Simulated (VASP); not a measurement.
# Ba (P6_3/mmc) in VASP: a series of runs

Ba is run at these levels: PBEsol; tasks: single point.

All numbers are computed with VASP 6.6.1; they aren't measurements. Logs are shortened: lines on timing, memory, paths and dates and some standing lists are left out, and cuts for length are marked.

### Step 1. The cell of the first run

It takes space group P6_3/mmc (No. 194, hexagonal). Conventional cell: a = 3.898 Å, b = 3.898 Å, c = 7.428 Å, α = 90.00°, β = 90.00°, γ = 120.00°. Within 5.1 Å of Ba (site symmetry -6m2) lie 12 Ba at 3.90 to 4.34 Å.

This isn't the form of Ba at room conditions, which is bcc.

### Step 2. Single point, PBEsol

The input, INCAR:

```
PREC = Accurate ; ENCUT = 500
EDIFF = 1E-6 ; ISMEAR = 0
SIGMA = 0.1 ; LREAL = False
LASPH = True ; NELM = 120
ALGO = Normal ; ISIF = 2
LWAVE = False ; LCHARG = True
GGA = PS ; LELF = True
LVHAR = True ; NBANDS = 17
GGA_COMPAT = False
```

The input, KPOINTS:

```
Automatic mesh
0
Gamma
  6 6 4
```

The input, POSCAR:

```
Ba
1.0
    3.8978841320      0.0000000000      0.0000000000
   -1.9489420660      3.3756666793      0.0000000000
    0.0000000000      0.0000000000      7.4275705413
Ba
2
Direct
    0.3333333333      0.6666666667      0.2500000000
    0.6666666667      0.3333333333      0.7500000000
```

Potentials or basis: VASP PAW PBE potentials, release 64 (Ba_sv).

Command:

```bash
$ cat potpaw_PBE.64/Ba_sv/POTCAR > POTCAR
$ mpirun -np 1 vasp_std > vasp.out
```

OUTCAR:

```text
PREC = Accurate
   ENCUT = 500
   EDIFF = 1E-6
   ISMEAR = 0
   LREAL = False
   LASPH = True
   NELM = 120
   ISIF = 2
   GGA = PS

 ion  position               nearest neighbor table
   1  0.333  0.667  0.250-   2 4.34   2 4.34   2 4.34   2 4.34   2 4.34   2 4.34
   2  0.667  0.333  0.750-   1 4.34   1 4.34   1 4.34   1 4.34   1 4.34   1 4.34

  LATTYP: Found a hexagonal cell.
 ALAT       =     3.8978841320
 C/A-ratio  =     1.9055390796

  Lattice vectors:

 A1 = (   3.8978841320,   0.0000000000,   0.0000000000)
 A2 = (  -1.9489420660,   3.3756666793,   0.0000000000)
 A3 = (   0.0000000000,   0.0000000000,   7.4275705413)

Analysis of symmetry for initial positions (statically):
=====================================================================
 Subroutine PRICEL returns:
 Original cell was already a primitive cell.

 Routine SETGRP: Setting up the symmetry group for a
 hexagonal supercell.

 Subroutine GETGRP returns: Found 24 space group operations
 (whereof 12 operations were pure point group operations)
 out of a pool of 24 trial point group operations.

The static configuration has the point symmetry D_3d.
 The point group associated with its full space group is D_6h.

Analysis of symmetry for dynamics (positions and initial velocities):
=====================================================================
 Subroutine PRICEL returns:
 Original cell was already a primitive cell.

 Routine SETGRP: Setting up the symmetry group for a
 hexagonal supercell.

 Subroutine GETGRP returns: Found 24 space group operations
 (whereof 12 operations were pure point group operations)
 out of a pool of 24 trial point group operations.

The dynamic configuration has the point symmetry D_3d.
 The point group associated with its full space group is D_6h.

 Subroutine INISYM returns: Found 24 space group operations
 (whereof 12 operations are pure point group operations),
 and found     1 'primitive' translations

----------------------------------------------------------------------------------------

                                     Primitive cell

  volume of cell :      97.7317

  direct lattice vectors                    reciprocal lattice vectors
     3.897884132  0.000000000  0.000000000     0.256549442  0.148118890  0.000000000
    -1.948942066  3.375666679  0.000000000     0.000000000  0.296237779  0.000000000
     0.000000000  0.000000000  7.427570541     0.000000000  0.000000000  0.134633524

  length of vectors
     3.897884132  3.897884132  7.427570541     0.296237779  0.296237779  0.134633524

  position of ions in fractional coordinates (direct lattice)
     0.333333333  0.666666667  0.250000000
     0.666666667  0.333333333  0.750000000

  ion indices of the primitive-cell ions
   primitive index   ion index
                 1           1
                 2           2

----------------------------------------------------------------------------------------

 KPOINTS: Automatic mesh

Automatic generation of k-mesh.
 Grid dimensions read from file:
 generate k-points for:    6    6    4

 Generating k-lattice:

  Cartesian coordinates                     Fractional coordinates (reciprocal lattice)
     0.042758240  0.024686482  0.000000000     0.166666667  0.000000000  0.000000000
     0.000000000  0.049372963  0.000000000     0.000000000  0.166666667  0.000000000
     0.000000000  0.000000000  0.033658381     0.000000000  0.000000000  0.250000000

  Length of vectors
     0.049372963  0.049372963  0.033658381

  Shift w.r.t. Gamma in fractional coordinates (k-lattice)
     0.000000000  0.000000000  0.000000000

 Subroutine IBZKPT returns following result:
 ===========================================

 Found     21 irreducible k-points:

 Following reciprocal coordinates:
            Coordinates               Weight
  0.000000  0.000000  0.000000      1.000000
  0.166667 -0.000000  0.000000      6.000000
  0.333333  0.000000  0.000000      6.000000
  0.500000  0.000000  0.000000      3.000000
  0.166667  0.166667  0.000000      6.000000
  0.333333  0.166667  0.000000     12.000000
[... 13 lines left out ...]
  0.333333  0.166667  0.500000     12.000000
  0.333333  0.333333  0.500000      2.000000
   k-points           NKPTS =     21   k-points in BZ     NKDIM =     21   number of bands    NBANDS=     17
   number of dos      NEDOS =    301   number of ions     NIONS =      2
   total plane-waves  NPLWV =  42336
   dimension x,y,z NGX =    28 NGY =   28 NGZ =   54
   dimension x,y,z NGXF=    56 NGYF=   56 NGZF=  108
   ions per type =               2
   NGX,Y,Z   is equivalent  to a cutoff of  11.94, 11.94, 12.09 a.u.
   NGXF,Y,Z  is equivalent  to a cutoff of  23.88, 23.88, 24.17 a.u.
 SYSTEM =  unknown system
   PREC   = accura    normal or accurate (medium, high low for compatibility)
   ISTART =      0    job   : 0-new  1-cont  2-samecut
   ICHARG =      2    charge: 1-file 2-atom 10-const
   ISPIN  =      1    spin polarized calculation?
   LNONCOLLINEAR =      F non collinear calculations
   LSORBIT =      F    spin-orbit coupling
   LASPH  =      T    aspherical Exc in radial PAW
   ENCUT  =  500.0 eV  36.75 Ry    6.06 a.u.   7.11  7.11 13.54*2*pi/ulx,y,z
   NELM   =    120;   NELMIN=  2; NELMDL= -5     # of ELM steps
   EDIFF  = 0.1E-05   stopping-criterion for ELM
   LREAL  =      F    real-space projection
   EDIFFG = 0.1E-04   stopping-criterion for IOM
   NSW    =      0    number of steps for IOM
   IBRION =     -1    ionic relax: 0-MD 1-quasi-New 2-CG
   NFREE  =      0    steps in history (QN), initial steepest desc. (CG)
   ISIF   =      2    stress and relaxation
   ISYM   =      2    0-nonsym 1-usesym 2-fastsym
   POTIM  = 0.5000    time-step for ionic-motion
   TEBEG  =    0.0;   TEEND  =   0.0 temperature during run
   PSTRESS=    0.0 pullay stress
   NELECT =      20.0000    total number of electrons
   NUPDOWN=      -1.0000    fix difference up-down
   EMIN   =  10.00;   EMAX   =-10.00  energy-range for DOS
   EFERMI =   0.00;   METHOD = LEGACY
   ISMEAR =     0;   SIGMA  =   0.10  broadening in eV -4-tet -1-fermi 0-gaus
   EFERMI_NEDOS =   21; number of points for ismear=-14 and -15
   IALGO  =     38    algorithm
   IMIX   =      4    mixing-type and parameters
     AMIX     =   0.40;   BMIX     =  1.00
     AMIX_MAG =   1.60;   BMIX_MAG =  1.00
  volume/ion in A,a.u.               =      48.87       329.76
  Fermi-wavevector in a.u.,A,eV,Ry     =   0.964731  1.823078 12.663033  0.930707
  Thomas-Fermi vector in A             =   2.094388
   LORBIT       =      0    0 simple, 1 ext, 2 COOP (PROOUT), +10 PAW based schemes
   GGA     = PS    functional components
   LHFCALC =     F    Hartree Fock is set to
   AEXX    =    0.0000 exact exchange contribution
   IVDW    =     0    specifies the selected vdW correction
   LEPSILON=     F    determine dielectric tensor
   LRPA    =     F    only Hartree local field effects (RPA)
 non-spin polarized calculation
 Gauss-broadening in eV      SIGMA  =   0.10
  energy-cutoff  :      500.00
  volume of cell :       97.73
 maximum number of plane-waves:      2511
   NGX = 15   NGY = 15   NGZ = 27

 number of electron      20.0000002 magnetization

 Free energy of the ion-electron system (eV)
  ---------------------------------------------------
  ext. energy  EPLUGINS =         0.00000000
  ---------------------------------------------------
  free energy    TOTEN  =        -4.00403956 eV

  energy without entropy =       -3.98706250  energy(sigma->0) =       -3.99555103

 E-fermi :   2.4408     XC(G=0):  -8.3750

 val. band max:        2.3919947483   @ k =   0.5000   0.0000   0.2500
 cond. band min:       2.4474109767   @ k =   0.3333   0.3333   0.2500
 fundamental gap:      0.0554162284
 Fermi energy:         2.4408357636

 k-point     1 :       0.0000    0.0000    0.0000
  band No.  band energies     occupation
      1     -26.0968      2.00000
      2     -26.0368      2.00000
      3     -11.6286      2.00000
      4     -10.9275      2.00000
      5     -10.7293      2.00000
      6     -10.7293      2.00000
[... 9 lines left out ...]
     16       4.9596      0.00000
     17       6.5871      0.00000

 k-point     2 :       0.1667   -0.0000    0.0000
  band No.  band energies     occupation
      1     -26.0582      2.00000
      2     -26.0051      2.00000
      3     -11.5406      2.00000
      4     -11.0520      2.00000
      5     -10.9993      2.00000
      6     -10.9197      2.00000
[... 9 lines left out ...]
     16       5.3198      0.00000
     17       5.6298      0.00000

 k-point     3 :       0.3333    0.0000    0.0000
  band No.  band energies     occupation
      1     -25.9775      2.00000
      2     -25.9427      2.00000
      3     -11.6427      2.00000
      4     -11.5676      2.00000
      5     -11.3339      2.00000
      6     -10.9545      2.00000
[... 9 lines left out ...]
     16       6.0298      0.00000
     17       7.1681      0.00000

 k-point     4 :       0.5000    0.0000    0.0000
  band No.  band energies     occupation
      1     -25.9332      2.00000
      2     -25.9139      2.00000
      3     -11.9136      2.00000
      4     -11.8257      2.00000
      5     -11.1898      2.00000
      6     -11.0239      2.00000
[... 9 lines left out ...]
     16       7.9029      0.00000
     17       8.1565      0.00000

 k-point     5 :       0.1667    0.1667    0.0000
  band No.  band energies     occupation
      1     -25.9983      2.00000
      2     -25.9580      2.00000
      3     -11.4163      2.00000
      4     -11.4095      2.00000
      5     -11.3920      2.00000
      6     -10.9679      2.00000
[... 9 lines left out ...]
     16       5.2745      0.00000
     17       6.6964      0.00000

 k-point     6 :       0.3333    0.1667    0.0000
  band No.  band energies     occupation
      1     -25.9336      2.00000
      2     -25.9137      2.00000
      3     -11.7699      2.00000
      4     -11.6962      2.00000
      5     -11.1957      2.00000
      6     -11.1871      2.00000
[... 9 lines left out ...]
     16       6.2241      0.00000
     17       6.9637      0.00000

 k-point     7 :       0.3333    0.3333    0.0000
  band No.  band energies     occupation
      1     -25.9053      2.00000
      2     -25.9053      2.00000
      3     -11.6070      2.00000
      4     -11.5419      2.00000
      5     -11.5419      2.00000
      6     -11.4517      2.00000
[... 9 lines left out ...]
     16       6.3418      0.00000
     17       6.4693      0.00000

 k-point     8 :       0.0000    0.0000    0.2500
  band No.  band energies     occupation
      1     -26.0881      2.00000
      2     -26.0457      2.00000
      3     -11.5342      2.00000
      4     -11.0396      2.00000
      5     -10.7216      2.00000
      6     -10.7216      2.00000
[... 9 lines left out ...]
     16       4.8690      0.00000
     17       6.8406      0.00000
[... 143 lines left out ...]
      1     -26.0318      2.00000
      2     -26.0318      2.00000
      3     -11.2747      2.00000
      4     -11.2747      2.00000
      5     -10.9921      2.00000
      6     -10.9921      2.00000
[... 9 lines left out ...]
     16       5.3254      0.00000
     17       6.8823      0.00000

 k-point    17 :       0.3333    0.0000    0.5000
  band No.  band energies     occupation
      1     -25.9601      2.00000
      2     -25.9601      2.00000
      3     -11.6415      2.00000
      4     -11.6415      2.00000
      5     -11.0945      2.00000
      6     -11.0945      2.00000
[... 9 lines left out ...]
     16       6.1265      0.00000
     17       6.7333      0.00000

 k-point    18 :       0.5000    0.0000    0.5000
  band No.  band energies     occupation
      1     -25.9236      2.00000
      2     -25.9236      2.00000
      3     -11.8962      2.00000
      4     -11.8962      2.00000
      5     -11.0482      2.00000
      6     -11.0482      2.00000
[... 9 lines left out ...]
     16       6.0303      0.00000
     17       7.5200      0.00000

 k-point    19 :       0.1667    0.1667    0.5000
  band No.  band energies     occupation
      1     -25.9783      2.00000
      2     -25.9783      2.00000
      3     -11.4623      2.00000
      4     -11.4623      2.00000
      5     -11.1138      2.00000
      6     -11.1138      2.00000
[... 9 lines left out ...]
     16       5.6408      0.00000
     17       6.7075      0.00000

 k-point    20 :       0.3333    0.1667    0.5000
  band No.  band energies     occupation
      1     -25.9237      2.00000
      2     -25.9237      2.00000
      3     -11.7599      2.00000
      4     -11.7599      2.00000
      5     -11.1732      2.00000
      6     -11.1732      2.00000
[... 9 lines left out ...]
     16       5.4152      0.00000
     17       7.3341      0.00000

 k-point    21 :       0.3333    0.3333    0.5000
  band No.  band energies     occupation
      1     -25.9053      2.00000
      2     -25.9053      2.00000
      3     -11.5883      2.00000
      4     -11.5883      2.00000
      5     -11.5307      2.00000
      6     -11.5307      2.00000
[... 9 lines left out ...]
     16       5.0133      0.00000
     17       7.7243      0.00000

------------------------ aborting loop because EDIFF is reached ----------------------------------------

  FORCE on cell =-STRESS in cart. coord.  units (eV):
  Direction    XX          YY          ZZ          XY          YZ          ZX
  --------------------------------------------------------------------------------------
  -------------------------------------------------------------------------------------
  Total        2.4633345      2.4633345     -0.4618771      0.0000000      0.0000000      0.0000000
  in kB       40.3830123     40.3830123     -7.5718459      0.0000000      0.0000000      0.0000000
  external PRESSURE =      24.3980596 kB  Pullay stress =       0.0000000 kB

 VOLUME and BASIS-vectors are now :
 -----------------------------------------------------------------------------
  energy-cutoff  :      500.00
  volume of cell :       97.73
      direct lattice vectors                 reciprocal lattice vectors
     3.897884132  0.000000000  0.000000000     0.256549442  0.148118890  0.000000000
    -1.948942066  3.375666679  0.000000000     0.000000000  0.296237779  0.000000000
     0.000000000  0.000000000  7.427570541     0.000000000  0.000000000  0.134633524

 POSITION                                       TOTAL-FORCE (eV/Angst)
 -----------------------------------------------------------------------------------
     -0.00000      2.25044      1.85689        -0.000000     -0.000000      0.000000
      1.94894      1.12522      5.57068         0.000000      0.000000      0.000000
 -----------------------------------------------------------------------------------
    total drift:                                0.000000     -0.000000      0.000000

  FREE ENERGIE OF THE ION-ELECTRON SYSTEM (eV)
  ---------------------------------------------------
  free  energy   TOTEN  =        -4.0040395572 eV

  energy  without entropy=       -3.9870625005  energy(sigma->0) =       -3.99555103
```

It took 47 s on 1 thread of Intel Xeon 8259CL, shared host; peak memory 0.2 GiB.

What came out:

| Property | Result |
| --- | --- |
| Free energy | -4.0040 eV |
| Pressure | 2.4 GPa |
| Band gap on the k mesh | zero (bands 10 and 11 overlap by 1.36 eV) |

Stress tensor (GPa, compression positive):
```
 4.04  0.00  0.00
 0.00  4.04  0.00
 0.00  0.00 -0.76
```

Caveat: the PAW data sets were made with another functional, which shifts forces and pressure a little; spin-orbit coupling is left out, which moves the levels of the heavy elements.

[end of part 1 of 2]
